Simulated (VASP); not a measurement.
Input of a VASP 6.6.1 run:

The input POSCAR:

```
KI
1.0
    0.0000000000      3.5444850600      3.5444850600
    3.5444850600      0.0000000000      3.5444850600
    3.5444850600      3.5444850600      0.0000000000
K I
1 1
Direct
    0.0000000000      0.0000000000      0.0000000000
    0.5000000000      0.5000000000      0.5000000000
```

File INCAR.step1:

```
PREC = Accurate
ENCUT = 400
EDIFF = 1E-5
ISMEAR = 0
SIGMA = 0.01
LREAL = False
LASPH = True
NELM = 200
ALGO = Normal
ISIF = 2
LWAVE = True
LCHARG = False
MAGMOM = 0 0 0 0 0 0
LORBIT = 11
LSORBIT = True
GGA_COMPAT = False
LORBMOM = True
GGA = PE
NBANDS = 28
```

File INCAR.step2:

```
PREC = Accurate
ENCUT = 400
EDIFF = 1E-6
ISMEAR = 0
SIGMA = 0.01
LREAL = False
LASPH = True
NELM = 200
ALGO = Normal
ISIF = 2
LWAVE = False
LCHARG = False
MAGMOM = 0 0 0 0 0 0
LORBIT = 11
LSORBIT = True
GGA_COMPAT = False
LORBMOM = True
GGA = PE
LHFCALC = True
HFSCREEN = 0.2079
PRECFOCK = Normal
ISTART = 1
NBANDS = 28
```

File KPOINTS:

```
Automatic mesh
0
Gamma
  4 4 4
```

Potentials or basis: VASP PAW PBE potentials, release 64 (K_sv, I).

Run with:

```bash
$ cat potpaw_PBE.64/K_sv/POTCAR potpaw_PBE.64/I/POTCAR > POTCAR
$ cp INCAR.step1 INCAR
$ mpirun -np 1 vasp_ncl > vasp.out
$ cp INCAR.step2 INCAR
$ mpirun -np 1 vasp_ncl > vasp.out
```

(1) Predict the net moment.

(2) What does it give for the pressure?

## Answers

(1) 0.00 μB per cell.

(2) 0.3 GPa.

Caveat: the k points lie up to 0.38 Å⁻¹ apart; the PAW data sets were made with another functional, which shifts forces and pressure a little.

The HSE06 single point with spin-orbit coupling behind this (2 atoms in its input) needed 38 min on one MPI rank of Intel Xeon Platinum 8259CL (Skylake/Cascade Lake). The host was shared, so the time is rough.
